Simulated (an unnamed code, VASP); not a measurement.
**WS2: VASP beside the unnamed code**

The input INCAR:

```
SYSTEM = WS2
  ALGO = Normal
  DIPOL = 0.5 0.5 0.292
  EDIFF = 1E-6
  ENCUT = 520
  GGA = PE
  IDIPOL = 3
  ISIF = 2
  ISMEAR = -1
  LASPH = .TRUE.
  LCHARG = .FALSE.
  LDIPOL = .TRUE.
  LREAL = .FALSE.
  LWAVE = .FALSE.
  NBANDS = 20
  NELM = 100
  PREC = Accurate
  SIGMA = 0.02
```

File KPOINTS:

```
k-points
0
G
  12 12 1
  0 0 0
```

File POSCAR:

```
WS2
1.0
    3.0849016993      0.0000000000      0.0000000000
   -1.5424508496      2.6716032398      0.0000000000
    0.0000000000      0.0000000000     30.8325707176
W S
1 2
Direct
    0.3333333333      0.6666666667      0.2918991116
    0.6666666667      0.3333333333      0.3435625034
    0.6666666667      0.3333333333      0.2402357198
```

Input for the unnamed code:

```yaml
crystal:
  lattice:
    - [3.0849016993, 0.0, 0.0]
    - [-1.5424508496, 2.6716032398, 0.0]
    - [0.0, 0.0, 30.8325707176]
  atoms:
    - { symbol: W, position: [0.3333333333, 0.6666666667, 0.2918991116] }
    - { symbol: S, position: [0.6666666667, 0.3333333333, 0.3435625034] }
    - { symbol: S, position: [0.6666666667, 0.3333333333, 0.2402357198] }
  periodic: [true, true, false]
kpoints:
  mp_grid: { grid: [12, 12, 1] }
  band_path:
    path:
      - [0.0, 0.0, 0.0]
      - [0.5, 0.0, 0.0]
      - [0.3333333333, 0.3333333333, 0.0]
      - [0.166667, 0.166667, 0.0]
    npoints: 1
hamiltonian:
  xc: pbe
scf:
  occupations: { method: fermi_dirac, width: 0.02 }
  n_extra_bands: 4
output:
  forces: true
  stress: true
  eigenvalues: true
```

Change from the starting cell: hydrostatic strain -3.0%.

Alike in both runs: task single point; functional PBE; k mesh 12 × 12 × 1; occupations fermi-dirac, width 0.02 eV; no spin polarisation.

```csv
,VASP,unnamed code
version,VASP 6.6.1,unnamed code
potentials or method,"VASP PAW PBE potentials, release 64 (W_sv, S)","plane waves, PAW"
plane-wave cutoff (eV),520,420
valence electrons in the cell,26,26
```

```csv
,VASP,unnamed code,unnamed code less VASP
gap on the k mesh at the Fermi level (eV),1.89,1.89,+0.002
rms of the force components (eV/Å),0.155,0.153,-0.0019
```

Atom by atom the forces differ by 0.002 eV/Å (rms over components).

Neither program's run includes spin-orbit coupling.

How long it took:

|  | VASP | unnamed code |
| --- | --- | --- |
| wall time | not given | 4.2 s |
| run on | 1 core | 2 threads |
| processor | AMD EPYC 7R13 | AMD EPYC 7R13 (Zen 3) |
| launch command | `mpirun -np 1 vasp_std > vasp.out` | `dft run input.yaml --threads 2 --pin off --max-ram 20275MiB --backend cpu --events-out ev --progress --plain --runs-dir out` |

Each run was timed once on a host shared with other jobs, which can slow it. A time includes anything else that the run computed. The unnamed code was a development build. These times show the scale of the cost.
